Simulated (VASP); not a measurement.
# CoSi (Pm-3m) in VASP: further runs

The runs below take CoSi through single point, with PBE.

Program: VASP 6.6.1. These are calculated values, not measurements. Logs are shortened: lines on timing, memory, paths and dates and some standing lists are left out, and cuts for length are marked.

## 1. The cell of the first run

The structure is cubic, space group Pm-3m (No. 221). Conventional cell: a = 2.781 Å, b = 2.781 Å, c = 2.781 Å, α = 90.00°, β = 90.00°, γ = 90.00°. Within 3.2 Å of Co (site symmetry m-3m) lie 8 Si at 2.41 Å and 6 Co at 2.78 Å. Within 3.2 Å of Si (site symmetry m-3m) lie 8 Co at 2.41 Å and 6 Si at 2.78 Å.

## 2. Single point, PBE

File INCAR:

```
SYSTEM = CoSi
ALGO = Normal ; EDIFF = 1E-6
ENCUT = 520 ; GGA = PE
ISIF = 2 ; ISMEAR = -1
LASPH = .True. ; LCHARG = .False.
LREAL = .False. ; LWAVE = .False.
NBANDS = 21 ; NELM = 60
PREC = Accurate ; SIGMA = 0.03
```

File KPOINTS:

```
k-points
0
Gamma
  13 13 13
  0 0 0
```

File POSCAR:

```
CoSi
1.0
    2.7813340000      2.7813340000      0.0000000000
    2.7813340000      0.0000000000      2.7813340000
    2.7813340000      0.0000000000     -2.7813340000
Co Si
2 2
Direct
    0.0000000000      0.0000000000      0.0000000000
    0.0000000000      0.5000000000      0.5000000000
    0.5000000000      0.2500000000      0.7500000000
    0.5000000000      0.7500000000      0.2500000000
```

Potentials or basis: VASP PAW PBE potentials, release 64 (Co, Si).

Run with:

```console
> cat potpaw_PBE.64/Co/POTCAR potpaw_PBE.64/Si/POTCAR > POTCAR
> mpirun -np 1 vasp_std > vasp.out
```

OUTCAR:

```text
SYSTEM = CoSi
   EDIFF = 1E-6
   ENCUT = 520
   GGA = PE
   ISIF = 2
   ISMEAR = -1
   LASPH = .True.
   LREAL = .False.
   NELM = 60
   PREC = Accurate

 ion  position               nearest neighbor table
   1  0.000  0.000  0.000-   3 2.41   4 2.41   4 2.41   3 2.41   4 2.41   3 2.41   3 2.41   4 2.41
                             2 2.78   2 2.78   2 2.78   2 2.78   2 2.78   2 2.78
   2  0.000  0.500  0.500-   3 2.41   4 2.41   3 2.41   4 2.41   3 2.41   4 2.41   3 2.41   4 2.41
                             1 2.78   1 2.78   1 2.78   1 2.78   1 2.78   1 2.78
   3  0.500  0.250  0.750-   1 2.41   2 2.41   1 2.41   2 2.41   1 2.41   2 2.41   1 2.41   2 2.41
                             4 2.78   4 2.78   4 2.78   4 2.78   4 2.78   4 2.78
   4  0.500  0.750  0.250-   1 2.41   2 2.41   2 2.41   1 2.41   2 2.41   1 2.41   1 2.41   2 2.41
                             3 2.78   3 2.78   3 2.78   3 2.78   3 2.78   3 2.78

  LATTYP: Found a face centered cubic cell.
 ALAT       =     5.5626680000

  Lattice vectors:

 A1 = (   2.7813340000,   2.7813340000,   0.0000000000)
 A2 = (   2.7813340000,   0.0000000000,  -2.7813340000)
 A3 = (   0.0000000000,   2.7813340000,  -2.7813340000)

Analysis of symmetry for initial positions (statically):
=====================================================================
 Subroutine PRICEL returns following result:

  LATTYP: Found a simple cubic cell.
 ALAT       =     2.7813340000

  Lattice vectors:

 A1 = (   0.0000000000,   2.7813340000,   0.0000000000)
 A2 = (   0.0000000000,   0.0000000000,   2.7813340000)
 A3 = (   2.7813340000,   0.0000000000,   0.0000000000)

   2 primitive cells build up your supercell.

 Routine SETGRP: Setting up the symmetry group for a
 face centered cubic supercell.

 Subroutine GETGRP returns: Found 48 space group operations
 (whereof 48 operations were pure point group operations)
 out of a pool of 48 trial point group operations.

The static configuration has the point symmetry O_h .

Analysis of symmetry for dynamics (positions and initial velocities):
=====================================================================
 Subroutine PRICEL returns following result:

  LATTYP: Found a simple cubic cell.
 ALAT       =     2.7813340000

  Lattice vectors:

 A1 = (   0.0000000000,   2.7813340000,   0.0000000000)
 A2 = (   0.0000000000,   0.0000000000,   2.7813340000)
 A3 = (   2.7813340000,   0.0000000000,   0.0000000000)

   2 primitive cells build up your supercell.

 Routine SETGRP: Setting up the symmetry group for a
 face centered cubic supercell.

 Subroutine GETGRP returns: Found 48 space group operations
 (whereof 48 operations were pure point group operations)
 out of a pool of 48 trial point group operations.

The dynamic configuration has the point symmetry O_h .

 Subroutine INISYM returns: Found 48 space group operations
 (whereof 48 operations are pure point group operations),
 and found     2 'primitive' translations

----------------------------------------------------------------------------------------

                                     Primitive cell

  volume of cell :      21.5159

  direct lattice vectors                    reciprocal lattice vectors
     0.000000000  2.781334000  0.000000000     0.000000000  0.359539703  0.000000000
     0.000000000  0.000000000  2.781334000     0.000000000  0.000000000  0.359539703
     2.781334000  0.000000000  0.000000000     0.359539703  0.000000000  0.000000000

  length of vectors
     2.781334000  2.781334000  2.781334000     0.359539703  0.359539703  0.359539703

  position of ions in fractional coordinates (direct lattice)
     0.000000000  0.000000000  0.000000000
     0.500000000  0.500000000  0.500000000

  ion indices of the primitive-cell ions
   primitive index   ion index
                 1           1
                 2           3

----------------------------------------------------------------------------------------

 KPOINTS: k-points

Automatic generation of k-mesh.
 Grid dimensions read from file:
 generate k-points for:   13   13   13

 Generating k-lattice:

  Cartesian coordinates                     Fractional coordinates (reciprocal lattice)
     0.000000000  0.027656900  0.000000000     0.076923077  0.000000000  0.000000000
     0.013828450 -0.013828450  0.013828450     0.000000000  0.076923077  0.000000000
     0.013828450 -0.013828450 -0.013828450     0.000000000  0.000000000  0.076923077

  Length of vectors
     0.027656900  0.023951578  0.023951578

  Shift w.r.t. Gamma in fractional coordinates (k-lattice)
     0.000000000  0.000000000  0.000000000

 Subroutine IBZKPT returns following result:
 ===========================================

 Found     84 irreducible k-points:

 Following reciprocal coordinates:
            Coordinates               Weight
  0.000000  0.000000  0.000000      1.000000
  0.076923  0.000000  0.000000      6.000000
  0.153846  0.000000  0.000000      6.000000
  0.230769  0.000000  0.000000      6.000000
  0.307692  0.000000  0.000000      6.000000
  0.384615  0.000000  0.000000      6.000000
[... 16 lines left out ...]
  0.076923  0.230769  0.000000     24.000000
  0.307692  0.230769  0.000000     24.000000
 [... further k-points ...]
   k-points           NKPTS =     84   k-points in BZ     NKDIM =     84   number of bands    NBANDS=     21
   number of dos      NEDOS =    301   number of ions     NIONS =      4
   total plane-waves  NPLWV =  27000
   dimension x,y,z NGX =    30 NGY =   30 NGZ =   30
   dimension x,y,z NGXF=    60 NGYF=   60 NGZF=   60
   ions per type =               2   2
   NGX,Y,Z   is equivalent  to a cutoff of  12.68, 12.68, 12.68 a.u.
   NGXF,Y,Z  is equivalent  to a cutoff of  25.36, 25.36, 25.36 a.u.
 SYSTEM =  CoSi
   PREC   = accura    normal or accurate (medium, high low for compatibility)
   ISTART =      0    job   : 0-new  1-cont  2-samecut
   ICHARG =      2    charge: 1-file 2-atom 10-const
   ISPIN  =      1    spin polarized calculation?
   LNONCOLLINEAR =      F non collinear calculations
   LSORBIT =      F    spin-orbit coupling
   LASPH  =      T    aspherical Exc in radial PAW
   ENCUT  =  520.0 eV  38.22 Ry    6.18 a.u.   7.31  7.31  7.31*2*pi/ulx,y,z
   NELM   =     60;   NELMIN=  2; NELMDL= -5     # of ELM steps
   EDIFF  = 0.1E-05   stopping-criterion for ELM
   LREAL  =      F    real-space projection
   EDIFFG = 0.1E-04   stopping-criterion for IOM
   NSW    =      0    number of steps for IOM
   IBRION =     -1    ionic relax: 0-MD 1-quasi-New 2-CG
   NFREE  =      0    steps in history (QN), initial steepest desc. (CG)
   ISIF   =      2    stress and relaxation
   ISYM   =      2    0-nonsym 1-usesym 2-fastsym
   POTIM  = 0.5000    time-step for ionic-motion
   TEBEG  =    0.0;   TEEND  =   0.0 temperature during run
   PSTRESS=    0.0 pullay stress
   NELECT =      26.0000    total number of electrons
   NUPDOWN=      -1.0000    fix difference up-down
   EMIN   =  10.00;   EMAX   =-10.00  energy-range for DOS
   EFERMI =   0.00;   METHOD = LEGACY
   ISMEAR =    -1;   SIGMA  =   0.03  broadening in eV -4-tet -1-fermi 0-gaus
   EFERMI_NEDOS =   21; number of points for ismear=-14 and -15
   IALGO  =     38    algorithm
   IMIX   =      4    mixing-type and parameters
     AMIX     =   0.40;   BMIX     =  1.00
     AMIX_MAG =   1.60;   BMIX_MAG =  1.00
  volume/ion in A,a.u.               =      10.76        72.60
  Fermi-wavevector in a.u.,A,eV,Ry     =   1.384000  2.615381 26.061367  1.915456
  Thomas-Fermi vector in A             =   2.508545
   LORBIT       =      0    0 simple, 1 ext, 2 COOP (PROOUT), +10 PAW based schemes
   GGA     = PE    functional components
   LHFCALC =     F    Hartree Fock is set to
   AEXX    =    0.0000 exact exchange contribution
   IVDW    =     0    specifies the selected vdW correction
   LEPSILON=     F    determine dielectric tensor
   LRPA    =     F    only Hartree local field effects (RPA)
 non-spin polarized calculation
  energy-cutoff  :      520.00
  volume of cell :       43.03
 maximum number of plane-waves:      1185
 NGX is ok and might be reduce to    30
   NGX = 15   NGY = 15   NGZ = 15

 number of electron      25.9999997 magnetization

 Free energy of the ion-electron system (eV)
  ---------------------------------------------------
  ext. energy  EPLUGINS =         0.00000000
  ---------------------------------------------------
  free energy    TOTEN  =       -26.52813961 eV

  energy without entropy =      -26.51528478  energy(sigma->0) =      -26.52171220

 E-fermi :  12.7334     XC(G=0): -12.9407

 val. band max:       12.7294882935   @ k =   0.3846   0.1538   0.0000
 cond. band min:      12.7380485453   @ k =  -0.3077   0.3846   0.0000
 fundamental gap:      0.0085602517
 Fermi energy:        12.7333993746

 k-point     1 :       0.0000    0.0000    0.0000
  band No.  band energies     occupation
      1      -1.4166      2.00000
      2       6.9696      2.00000
      3       6.9696      2.00000
      4       6.9696      2.00000
      5       9.0675      2.00000
      6       9.0675      2.00000
[... 13 lines left out ...]
     20      16.4288      0.00000
     21      16.4288      0.00000

 k-point     2 :       0.0769    0.0000    0.0000
  band No.  band energies     occupation
      1      -1.3027      2.00000
      2       6.7138      2.00000
      3       6.9970      2.00000
      4       6.9970      2.00000
      5       8.9957      2.00000
      6       9.1081      2.00000
[... 13 lines left out ...]
     20      17.0783      0.00000
     21      17.0783      0.00000

 k-point     3 :       0.1538    0.0000    0.0000
  band No.  band energies     occupation
      1      -0.9635      2.00000
      2       6.1523      2.00000
      3       7.0759      2.00000
      4       7.0759      2.00000
      5       8.6955      2.00000
      6       9.2234      2.00000
[... 13 lines left out ...]
     20      18.4137      0.00000
     21      18.4137      0.00000

 k-point     4 :       0.2308    0.0000    0.0000
  band No.  band energies     occupation
      1      -0.4065      2.00000
      2       5.5549      2.00000
      3       7.1962      2.00000
      4       7.1962      2.00000
      5       7.9765      2.00000
      6       9.3931      2.00000
[... 13 lines left out ...]
     20      20.0486      0.00000
     21      20.0530      0.00000

 k-point     5 :       0.3077    0.0000    0.0000
  band No.  band energies     occupation
      1       0.3531      2.00000
      2       5.0515      2.00000
      3       6.8228      2.00000
      4       7.3391      2.00000
      5       7.3391      2.00000
      6       9.5838      2.00000
[... 13 lines left out ...]
     20      19.8282      0.00000
     21      21.9113      0.00000

 k-point     6 :       0.3846    0.0000    0.0000
  band No.  band energies     occupation
      1       1.2805      2.00000
      2       4.6968      2.00000
      3       5.4833      2.00000
      4       7.4739      2.00000
      5       7.4739      2.00000
      6       9.2055      2.00000
[... 13 lines left out ...]
     20      19.6222      0.00000
     21      23.9927      0.00000

 k-point     7 :       0.4615    0.0000    0.0000
  band No.  band energies     occupation
      1       2.2284      2.00000
      2       4.2909      2.00000
      3       4.5147      2.00000
      4       7.5591      2.00000
      5       7.5591      2.00000
      6       8.9478      2.00000
[... 13 lines left out ...]
     20      20.6901      0.00000
     21      22.6132      0.00000
[... 291 lines left out ...]
      1       1.4738      2.00000
      2       4.1996      2.00000
      3       5.6619      2.00000
      4       7.2360      2.00000
      5       7.5762      2.00000
      6       9.6637      2.00000
[... 13 lines left out ...]
     20      21.3423      0.00000
     21      23.0511      0.00000

 k-point    21 :      -0.4615    0.1538    0.0000
  band No.  band energies     occupation
      1       2.3944      2.00000
      2       4.0278      2.00000
      3       4.5047      2.00000
      4       7.1650      2.00000
      5       7.6503      2.00000
      6       9.5848      2.00000
[... 13 lines left out ...]
     20      21.5530      0.00000
     21      21.7342      0.00000

 k-point    22 :       0.0000    0.2308    0.0000
  band No.  band energies     occupation
      1      -0.6579      2.00000
      2       5.2954      2.00000
      3       7.3505      2.00000
      4       7.3505      2.00000
      5       8.9827      2.00000
      6       8.9827      2.00000
[... 13 lines left out ...]
     20      18.0580      0.00000
     21      18.7106      0.00000

 k-point    23 :       0.0769    0.2308    0.0000
  band No.  band energies     occupation
      1      -0.8802      2.00000
      2       5.7977      2.00000
      3       7.0772      2.00000
      4       7.3047      2.00000
      5       8.9083      2.00000
      6       9.0779      2.00000
[... 13 lines left out ...]
     20      17.8909      0.00000
     21      18.7193      0.00000

 k-point    24 :       0.3077    0.2308    0.0000
  band No.  band energies     occupation
      1      -0.2186      2.00000
      2       4.7002      2.00000
      3       7.4347      2.00000
      4       7.5254      2.00000
      5       8.5994      2.00000
      6       9.1197      2.00000
[... 13 lines left out ...]
     20      19.6142      0.00000
     21      19.6586      0.00000

 [... further k-points ...]

------------------------ aborting loop because EDIFF is reached ----------------------------------------

  FORCE on cell =-STRESS in cart. coord.  units (eV):
  Direction    XX          YY          ZZ          XY          YZ          ZX
  --------------------------------------------------------------------------------------
  -------------------------------------------------------------------------------------
  Total       -0.2036179     -0.2036179     -0.2036179      0.0000000      0.0000000     -0.0000000
  in kB       -7.5811836     -7.5811836     -7.5811836      0.0000000      0.0000000     -0.0000000
  external PRESSURE =      -7.5811836 kB  Pullay stress =       0.0000000 kB

 VOLUME and BASIS-vectors are now :
 -----------------------------------------------------------------------------
  energy-cutoff  :      520.00
  volume of cell :       43.03
      direct lattice vectors                 reciprocal lattice vectors
     2.781334000  2.781334000  0.000000000     0.000000000  0.359539703  0.000000000
     2.781334000  0.000000000  2.781334000     0.179769851 -0.179769851  0.179769851
     2.781334000  0.000000000 -2.781334000     0.179769851 -0.179769851 -0.179769851

 POSITION                                       TOTAL-FORCE (eV/Angst)
 -----------------------------------------------------------------------------------
      0.00000      0.00000      0.00000         0.000000      0.000000     -0.000000
      2.78133      0.00000      0.00000         0.000000      0.000000     -0.000000
      4.17200      1.39067     -1.39067        -0.000000     -0.000000      0.000000
      4.17200      1.39067      1.39067        -0.000000     -0.000000      0.000000
 -----------------------------------------------------------------------------------
    total drift:                                0.000000     -0.000000     -0.000000

  FREE ENERGIE OF THE ION-ELECTRON SYSTEM (eV)
  ---------------------------------------------------
  free  energy   TOTEN  =       -26.5281396126 eV

  energy  without entropy=      -26.5152847774  energy(sigma->0) =      -26.52171220
```

It took 2.2 min on 1 thread of Intel Xeon 8259CL, shared host; peak memory 0.21 GiB.

What came out:

```yaml
Free_energy: -26.5281 eV
Pressure: -0.8 GPa
Band_gap_on_the_k_mesh: zero (bands 13 and 14 overlap by 1.87 eV)
```

Levels at points of the mesh, in eV from the Fermi level:
| k point | band 9 | band 10 | band 11 | band 12 | band 13 | band 14 | band 15 | band 16 | band 17 | band 18 |
| --- | --- | --- | --- | --- | --- | --- | --- | --- | --- | --- |
| (0.00, 0.00, 0.00) | -1.19 | -1.19 | -0.38 | -0.38 | 1.42 | 1.42 | 1.42 | 3.09 | 3.09 | 3.09 |

Caveat: the run has no spin polarisation.

## 3. Single point, PBE, collinear spin, ferromagnetic start

File INCAR:

```
PREC     = Accurate       # precision mode
ENCUT    = 520            # plane-wave cutoff, eV
EDIFF    = 1E-6           # SCF threshold, eV
ISMEAR   = -1             # smearing method
SIGMA    = 0.03           # smearing width, eV
LREAL    = False          # projectors in reciprocal space
LASPH    = True           # aspherical terms in the spheres
NELM     = 150            # most SCF steps
ALGO     = Normal         # electronic algorithm
ISIF     = 2              # what is computed and relaxed
LWAVE    = False          # write WAVECAR
LCHARG   = True           # write CHGCAR
ISPIN    = 2              # spin polarisation
MAGMOM   = 2 2 0 0        # initial moments
LORBIT   = 11             # projections on sites
LMAXMIX  = 4              # l up to which the mixer works
GGA      = PE             # functional
LELF     = True           # ELF
LVHAR    = True         
NBANDS   = 25             # bands
```

File KPOINTS:

```
regular mesh
0
Gamma
  13 13 13
```

POSCAR is that of step 2.

Potentials or basis: VASP PAW PBE potentials, release 64 (Co, Si).

Run with:

```console
> cat potpaw_PBE.64/Co/POTCAR potpaw_PBE.64/Si/POTCAR > POTCAR
> mpirun -np 1 vasp_std > vasp.out
```

Run time: 5.5 min. Hardware: 1 thread of Intel Xeon 8259CL, shared host; peak memory 0.28 GiB.

Results (log left out):

```
Free energy                                           : -26.5675 eV
Pressure                                              : 0.9 GPa
Net moment                                            : 1.25 μB per cell
Site moments                                          : Co +0.62; Si +0.02 μB
Valence electrons inside the program's atomic spheres : Co 8.60; Si 1.58
```

Levels at points of the mesh, in eV from the Fermi level:
Spin up:
| k point | band 10 | band 11 | band 12 | band 13 | band 14 | band 15 | band 16 | band 17 | band 18 | band 19 |
| --- | --- | --- | --- | --- | --- | --- | --- | --- | --- | --- |
| (0.00, 0.00, 0.00) | -1.66 | -1.16 | -1.16 | 1.25 | 1.25 | 1.25 | 2.94 | 2.94 | 2.94 | 3.34 |
Spin down:
```csv
k point,band 9,band 10,band 11,band 12,band 13,band 14,band 15,band 16
"(0.00, 0.00, 0.00)",-1.25,-1.25,-0.14,-0.14,1.28,1.28,1.28,2.97
```

## 4. Single point, PBE, collinear spin, antiferromagnetic start

File INCAR:

```
SYSTEM = CoSi
ALGO = Normal
EDIFF = 1E-7
ENCUT = 520
GGA = PE
ISIF = 2
ISMEAR = -1
ISPIN = 2
LASPH = .TRUE.
LCHARG = .FALSE.
LMAXMIX = 4
LORBIT = 11
LREAL = .FALSE.
LWAVE = .FALSE.
MAGMOM = 0.6 -0.6 0 0
NBANDS = 25
NELM = 150
PREC = Accurate
SIGMA = 0.03
```

File KPOINTS:

```
k-points
0
G
  13 13 13
  0 0 0
```

POSCAR is that of step 3.

Run with:

```console
> cat potpaw_PBE.64/Co/POTCAR potpaw_PBE.64/Si/POTCAR > POTCAR
> mpirun -np 1 vasp_std > vasp.out
```

Wall time 5.7 min (1 thread of Intel Xeon 8259CL, shared host); peak memory 0.28 GiB.

Results (log left out):

- Free energy: -26.5281 eV
- Pressure: -0.7 GPa
- Band gap on the k mesh: zero (filled and empty bands overlap)
- Net moment: 0.00 μB per cell
- Valence electrons inside the program's atomic spheres: Co 8.62; Si 1.57

Levels at points of the mesh, in eV from the Fermi level:
Spin up:
| k point | band 11 | band 12 | band 13 | band 14 | band 15 | band 16 |
| --- | --- | --- | --- | --- | --- | --- |
| (0.00, 0.00, 0.00) | -0.38 | -0.38 | 1.42 | 1.42 | 1.42 | 3.09 |
Spin down:
```
           k point  band 10  band 11  band 12  band 13  band 14  band 15  band 16  band 17
(0.00, 0.00, 0.00)    -1.19    -0.38    -0.38     1.42     1.42     1.42     3.09     3.09
```

Caveat: the moments typed at the start vanished in this run.

## 5. Summary

| spin | gap on the mesh (eV) | pressure (GPa) | moment (μB) |
| --- | --- | --- | --- |
| off | none | -0.8 | - |
| collinear, ferromagnetic start | none | 0.9 | 1.25 |
| collinear, antiferromagnetic start | none | -0.7 | 0.00 |

Alike in all rows: task single point; level PBE; potentials or basis VASP PAW PBE potentials, release 64 (Co, Si); cell as given; k mesh 13 × 13 × 13; cutoff (eV) 520; smearing fermi-dirac 0.03 eV.

Caveats: the moments typed at the start vanished in this run (at least some runs).

Absolute energies hang on the potentials; compare differences alone.
